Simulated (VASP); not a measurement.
A run of VASP 6.6.1:

The input INCAR:

```
PREC = Accurate
ENCUT = 520
EDIFF = 1E-7
ISMEAR = 0
SIGMA = 0.1
LREAL = F
LASPH = T
NELM = 60
ALGO = Fast
ISIF = 2
LWAVE = F
LCHARG = F
GGA = PE
NBANDS = 22
```

Contents of KPOINTS:

```
regular mesh
0
Gamma
  6 6 6
```

File POSCAR:

```
AlAs2Os2
1.0
   -1.9173028123      1.9173028123      5.8022780987
    1.9173028123     -1.9173028123      5.8022780987
    1.9173028123      1.9173028123     -5.8022780987
Al As Os
1 2 2
Direct
    0.0000000000      0.0000000000      0.0000000000
    0.2500000000      0.7500000000      0.5000000000
    0.7500000000      0.2500000000      0.5000000000
    0.6115928193      0.6115928193      0.0000000000
    0.3884071807      0.3884071807      0.0000000000
```

Potentials or basis: VASP PAW PBE potentials, release 64 (Al, As, Os).

Command:

```bash
$ cat potpaw_PBE.64/Al/POTCAR potpaw_PBE.64/As/POTCAR potpaw_PBE.64/Os/POTCAR > POTCAR
$ mpirun -np 1 vasp_std > vasp.out
```

Hardware: 1 thread of Intel(R) Xeon(R) Platinum 8259CL CPU @ 2.50GHz (Skylake/Cascade Lake) (shared host).

Task: Estimate the wall time of this run.

Result: Run time: 3.8 min on 1 thread of Intel(R) Xeon(R) Platinum 8259CL CPU @ 2.50GHz (Skylake/Cascade Lake), on a shared host, peak memory 0.35 GiB. Counts: scf iterations 18, k points 30.
